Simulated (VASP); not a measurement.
# BaSr3 (Fm-3m) in VASP: single point with LDA

Aim: the single point of BaSr3 with LDA.

Program: VASP 6.6.1. These are calculated values, not measurements. Logs are shortened: lines on timing, memory, paths and dates and some standing lists are left out, and cuts for length are marked.

**1. The cell of the first run**

The structure is cubic, space group Fm-3m (No. 225). Conventional cell: a = 9.750 Å, b = 9.750 Å, c = 9.750 Å, α = 90.00°, β = 90.00°, γ = 90.00°. Within 5.5 Å of Ba (site symmetry m-3m) lie 14 Sr at 4.22 to 4.88 Å. Sr (site symmetry -43m) has 4 Ba at 4.22 Å and 10 Sr at 4.22 to 4.88 Å within 5.5 Å. Within 5.5 Å of Sr (site symmetry m-3m) lie 8 Sr at 4.22 Å and 6 Ba at 4.88 Å.

**2. Single point, LDA**

INCAR reads:

```
ALGO = Normal
EDIFF = 1E-6
ENCUT = 500
GGA_COMPAT = False
ISIF = 2
ISMEAR = 1
LASPH = True
LCHARG = False
LREAL = False
LWAVE = False
NBANDS = 28
NELM = 120
PREC = Accurate
SIGMA = 0.05
```

KPOINTS reads:

```
k-points
0
Gamma
  4 4 4
```

POSCAR reads:

```
BaSr3
1.0
    0.0000000000      4.8750287800      4.8750287800
    4.8750287800      0.0000000000      4.8750287800
    4.8750287800      4.8750287800      0.0000000000
Ba Sr
1 3
Direct
    0.0000000000      0.0000000000      0.0000000000
    0.2500000000      0.2500000000      0.2500000000
    0.7500000000      0.7500000000      0.7500000000
    0.5000000000      0.5000000000      0.5000000000
```

Potentials or basis: VASP PAW LDA potentials, release 64 (Ba_sv, Sr_sv).

Command:

```
> cat potpaw_LDA.64/Ba_sv/POTCAR potpaw_LDA.64/Sr_sv/POTCAR > POTCAR
> mpirun -np 1 vasp_std > vasp.out
```

OUTCAR:

```text
EDIFF = 1E-6
   ENCUT = 500
   ISIF = 2
   ISMEAR = 1
   LASPH = True
   LREAL = False
   NELM = 120
   PREC = Accurate

 ion  position               nearest neighbor table
   1  0.000  0.000  0.000-   3 4.22   3 4.22   3 4.22   2 4.22   3 4.22   2 4.22   2 4.22   2 4.22
                             4 4.88   4 4.88   4 4.88   4 4.88   4 4.88   4 4.88
   2  0.250  0.250  0.250-   1 4.22   1 4.22   1 4.22   1 4.22   4 4.22   4 4.22   4 4.22   4 4.22
                             3 4.88   3 4.88   3 4.88   3 4.88   3 4.88   3 4.88
   3  0.750  0.750  0.750-   4 4.22   4 4.22   4 4.22   1 4.22   4 4.22   1 4.22   1 4.22   1 4.22
                             2 4.88   2 4.88   2 4.88   2 4.88   2 4.88   2 4.88
   4  0.500  0.500  0.500-   2 4.22   2 4.22   2 4.22   2 4.22   3 4.22   3 4.22   3 4.22   3 4.22
                             1 4.88   1 4.88   1 4.88   1 4.88   1 4.88   1 4.88

  LATTYP: Found a face centered cubic cell.
 ALAT       =     9.7500575600

  Lattice vectors:

 A1 = (   0.0000000000,   4.8750287800,   4.8750287800)
 A2 = (   4.8750287800,   0.0000000000,   4.8750287800)
 A3 = (   4.8750287800,   4.8750287800,   0.0000000000)

Analysis of symmetry for initial positions (statically):
=====================================================================
 Subroutine PRICEL returns:
 Original cell was already a primitive cell.

 Routine SETGRP: Setting up the symmetry group for a
 face centered cubic supercell.

 Subroutine GETGRP returns: Found 48 space group operations
 (whereof 48 operations were pure point group operations)
 out of a pool of 48 trial point group operations.

The static configuration has the point symmetry O_h .

Analysis of symmetry for dynamics (positions and initial velocities):
=====================================================================
 Subroutine PRICEL returns:
 Original cell was already a primitive cell.

 Routine SETGRP: Setting up the symmetry group for a
 face centered cubic supercell.

 Subroutine GETGRP returns: Found 48 space group operations
 (whereof 48 operations were pure point group operations)
 out of a pool of 48 trial point group operations.

The dynamic configuration has the point symmetry O_h .

 Subroutine INISYM returns: Found 48 space group operations
 (whereof 48 operations are pure point group operations),
 and found     1 'primitive' translations

----------------------------------------------------------------------------------------

                                     Primitive cell

[... 77 lines left out ...]
   EDIFF  = 0.1E-05   stopping-criterion for ELM
   LREAL  =      F    real-space projection
   EDIFFG = 0.1E-04   stopping-criterion for IOM
   NSW    =      0    number of steps for IOM
   IBRION =     -1    ionic relax: 0-MD 1-quasi-New 2-CG
   NFREE  =      0    steps in history (QN), initial steepest desc. (CG)
   ISIF   =      2    stress and relaxation
   ISYM   =      2    0-nonsym 1-usesym 2-fastsym
   POTIM  = 0.5000    time-step for ionic-motion
   TEBEG  =    0.0;   TEEND  =   0.0 temperature during run
   PSTRESS=    0.0 pullay stress
   NELECT =      40.0000    total number of electrons
   NUPDOWN=      -1.0000    fix difference up-down
   EMIN   =  10.00;   EMAX   =-10.00  energy-range for DOS
   EFERMI =   0.00;   METHOD = LEGACY
   ISMEAR =     1;   SIGMA  =   0.05  broadening in eV -4-tet -1-fermi 0-gaus
   EFERMI_NEDOS =   21; number of points for ismear=-14 and -15
   IALGO  =     38    algorithm
   IMIX   =      4    mixing-type and parameters
     AMIX     =   0.40;   BMIX     =  1.00
     AMIX_MAG =   1.60;   BMIX_MAG =  1.00
  volume/ion in A,a.u.               =      57.93       390.93
  Fermi-wavevector in a.u.,A,eV,Ry     =   0.911537  1.722555 11.305077  0.830900
  Thomas-Fermi vector in A             =   2.035828
   LORBIT       =      0    0 simple, 1 ext, 2 COOP (PROOUT), +10 PAW based schemes
   GGA     = CA    functional components
   LHFCALC =     F    Hartree Fock is set to
   AEXX    =    0.0000 exact exchange contribution
   IVDW    =     0    specifies the selected vdW correction
   LEPSILON=     F    determine dielectric tensor
   LRPA    =     F    only Hartree local field effects (RPA)
 non-spin polarized calculation
 Methfessel and Paxton  Order N= 1 SIGMA  =   0.05
  energy-cutoff  :      500.00
  volume of cell :      231.72
 maximum number of plane-waves:      5961
   NGX = 25   NGY = 25   NGZ = 25

 number of electron      40.0000002 magnetization

 Free energy of the ion-electron system (eV)
  ---------------------------------------------------
  ext. energy  EPLUGINS =         0.00000000
  ---------------------------------------------------
  free energy    TOTEN  =        -7.74215399 eV

  energy without entropy =       -7.73903601  energy(sigma->0) =       -7.74111466

 E-fermi :   1.3726     XC(G=0):  -7.5210

 val. band max:        1.3670447141   @ k =   0.5000   0.0000   0.0000
 cond. band min:       1.3821615112   @ k =  -0.2500   0.2500   0.0000
 fundamental gap:      0.0151167971
 Fermi energy:         1.3726428866

 k-point     1 :       0.0000    0.0000    0.0000
  band No.  band energies     occupation
      1     -35.1276      2.00000
      2     -35.1146      2.00000
      3     -35.1111      2.00000
      4     -27.4239      2.00000
      5     -17.2342      2.00000
      6     -17.2342      2.00000
[... 237 lines left out ...]
     27       2.7713      0.00000
     28       2.8468      0.00000

------------------------ aborting loop because EDIFF is reached ----------------------------------------

  FORCE on cell =-STRESS in cart. coord.  units (eV):
  Direction    XX          YY          ZZ          XY          YZ          ZX
  --------------------------------------------------------------------------------------
  -------------------------------------------------------------------------------------
  Total       -2.4430591     -2.4430591     -2.4430591      0.0000000      0.0000000     -0.0000000
  in kB      -16.8920754    -16.8920754    -16.8920754      0.0000000      0.0000000     -0.0000000
  external PRESSURE =     -16.8920754 kB  Pullay stress =       0.0000000 kB

 VOLUME and BASIS-vectors are now :
 -----------------------------------------------------------------------------
  energy-cutoff  :      500.00
  volume of cell :      231.72
      direct lattice vectors                 reciprocal lattice vectors
     0.000000000  4.875028780  4.875028780    -0.102563497  0.102563497  0.102563497
     4.875028780  0.000000000  4.875028780     0.102563497 -0.102563497  0.102563497
     4.875028780  4.875028780  0.000000000     0.102563497  0.102563497 -0.102563497

 POSITION                                       TOTAL-FORCE (eV/Angst)
 -----------------------------------------------------------------------------------
      0.00000      0.00000      0.00000        -0.000000      0.000000     -0.000000
      2.43751      2.43751      2.43751         0.000000      0.000000      0.000000
      7.31254      7.31254      7.31254        -0.000000     -0.000000     -0.000000
      4.87503      4.87503      4.87503        -0.000000      0.000000     -0.000000
 -----------------------------------------------------------------------------------
    total drift:                               -0.000000     -0.000000     -0.000000

  FREE ENERGIE OF THE ION-ELECTRON SYSTEM (eV)
  ---------------------------------------------------
  free  energy   TOTEN  =        -7.7421539857 eV

  energy  without entropy=       -7.7390360098  energy(sigma->0) =       -7.74111466
```

OSZICAR:

```text
N       E                     dE             d eps       ncg     rms          rms(c)
DAV:   1     0.257025844153E+03    0.25703E+03   -0.17433E+04   456   0.116E+03
DAV:   2     0.134757059644E+02   -0.24355E+03   -0.23951E+03   544   0.271E+02
DAV:   3    -0.644824551528E+01   -0.19924E+02   -0.19518E+02   684   0.598E+01
DAV:   4    -0.774183227041E+01   -0.12936E+01   -0.12903E+01   648   0.126E+01
DAV:   5    -0.779432882270E+01   -0.52497E-01   -0.52482E-01   636   0.207E+00    0.172E+01
DAV:   6    -0.775283736037E+01    0.41491E-01   -0.12415E-01   588   0.158E+00    0.102E+01
DAV:   7    -0.774228137043E+01    0.10556E-01   -0.13319E-01   648   0.192E+00    0.445E-01
DAV:   8    -0.774202277970E+01    0.25859E-03   -0.11776E-02   568   0.365E-01    0.219E-01
DAV:   9    -0.774213298737E+01   -0.11021E-03   -0.68181E-04   652   0.111E-01    0.966E-02
DAV:  10    -0.774215351745E+01   -0.20530E-04   -0.48033E-05   604   0.299E-02    0.374E-02
DAV:  11    -0.774215398574E+01   -0.46829E-06   -0.39745E-06   448   0.137E-02
   1 F= -.77421540E+01 E0= -.77411147E+01  d E =-.311798E-02
```

stdout:

```text
POSCAR found type information on POSCAR BaSr
 POSCAR found :  2 types and       4 ions
 scaLAPACK will be used
 LDA part: xc-table for (Slater(with rela. corr.)+CA(PZ))
 , standard interpolation
 POSCAR, INCAR and KPOINTS ok, starting setup
 FFT: planning ... GRIDC
 FFT: planning ... GRID_SOFT
 FFT: planning ... GRID
 WAVECAR not read
 entering main loop
```

Run time: 52 s. Hardware: 1 thread of Intel Xeon 8481C, shared host; peak memory 0.29 GiB.

What came out:

```
Free energy            : -7.7422 eV
Pressure               : -1.7 GPa
Band gap on the k mesh : zero (bands 20 and 21 overlap by 0.13 eV)
```

Caveat: spin-orbit coupling is left out, which moves the levels of the heavy elements.
